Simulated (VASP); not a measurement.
A run of VASP 6.6.1 is set up as follows.

The input INCAR:

```
PREC = Accurate
ENCUT = 600
EDIFF = 1E-7
ISMEAR = -1
SIGMA = 0.1
LREAL = F
LASPH = T
NELM = 60
ALGO = Normal
ISIF = 3
LWAVE = F
LCHARG = F
GGA = PE
IBRION = 2
NSW = 60
EDIFFG = -0.005
PSTRESS = 0.3
```

Contents of KPOINTS:

```
Automatic mesh
0
Gamma
  12 12 12
```

Contents of POSCAR:

```
AlCo
1.0
    0.0000000000      2.5461110152      2.5461110152
    2.5461110152      0.0000000000      2.5461110152
    2.5461110152      2.5461110152      0.0000000000
Co Al
1 1
Direct
    0.0000000000      0.0000000000      0.0000000000
    0.2500000000      0.2500000000      0.2500000000
```

Potentials or basis: VASP PAW PBE potentials, release 64 (Co, Al).

Command:

```bash
$ cat potpaw_PBE.64/Co/POTCAR potpaw_PBE.64/Al/POTCAR > POTCAR
$ mpirun -np 1 vasp_std > vasp.out
```

Q: Estimate the relaxed cell.

A: a = 3.771 Å, b = 3.771 Å, c = 3.771 Å, α = 60.00°, β = 60.00°, γ = 60.00°.

Q: Predict the space group after relaxing (to 0.1 Å).

A: F-43m (No. 216).

The path:
| step | energy change (eV) | largest force (eV/Å) | pressure (GPa) | volume (Å³) |
| --- | --- | --- | --- | --- |
| 1 | 0.0000 | 0.0000 | 12.03 | 33.01 |
| 2 | -0.1563 | 0.0000 | -2.05 | 39.28 |
| 3 | -0.1651 | 0.0000 | 0.09 | 37.91 |
| 4 | -0.1651 | 0.0000 | -0.09 | 38.01 |
| 5 | -0.1651 | 0.0000 | 0.05 | 37.93 |

Caveat: the cell is relaxed towards a set pressure, so the run minimises the enthalpy, not the energy; the run has no spin polarisation. Spin polarisation is off, so any magnetic state and its effect on volume and gap are missing.

Cost: the PBE cell relaxation behind this (2 atoms in its input) took 2.6 min of wall time on one MPI rank of Intel Xeon 8259CL. The host was shared with other jobs.
